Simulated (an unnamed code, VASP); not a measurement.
**CsH in VASP and in the unnamed code**

```xyz
2
Lattice="0.0000 3.4599 3.4599 3.4599 0.0000 3.4599 3.4599 3.4599 0.0000" Properties=species:S:1:pos:R:3 pbc="T T T"
Cs    0.0000    0.0000    0.0000
H     1.7299    1.7299    1.7299
```

Alike in both runs: task single point; functional r2SCAN; k mesh 6 × 6 × 6; no spin polarisation.

|  | VASP | unnamed code |
| --- | --- | --- |
| version | VASP 6.6.1 | unnamed code |
| potentials or method | VASP PAW PBE potentials, release 64 (Cs_sv, H) | plane waves, PAW |
| plane-wave cutoff (eV) | 550 | 500 |
| occupations | gaussian, width 0.01 eV | fixed |
| valence electrons in the cell | 10 | 10 |

|  | VASP | unnamed code | unnamed code less VASP |
| --- | --- | --- | --- |
| gap on the k mesh at the Fermi level (eV) | 3.13 | 3.13 | +0.004 |
| pressure (GPa) | 0.2 | 0.2 | -0.01 |

VASP's potentials were made for PBE, not for r2SCAN.

Neither program's run includes spin-orbit coupling.

How long it took:

- unnamed code: 1.9 s of wall time on 2 threads of an Arm Neoverse V2, started by `dft run input.yaml --threads 2 --pin off --max-ram 2764MiB --backend cpu --events-out ev --progress --plain --runs-dir out`.

Each run was timed once on a shared host, so it is rough. A run may also have computed things that aren't shown. The unnamed code was a development build. These times show the scale of the cost.
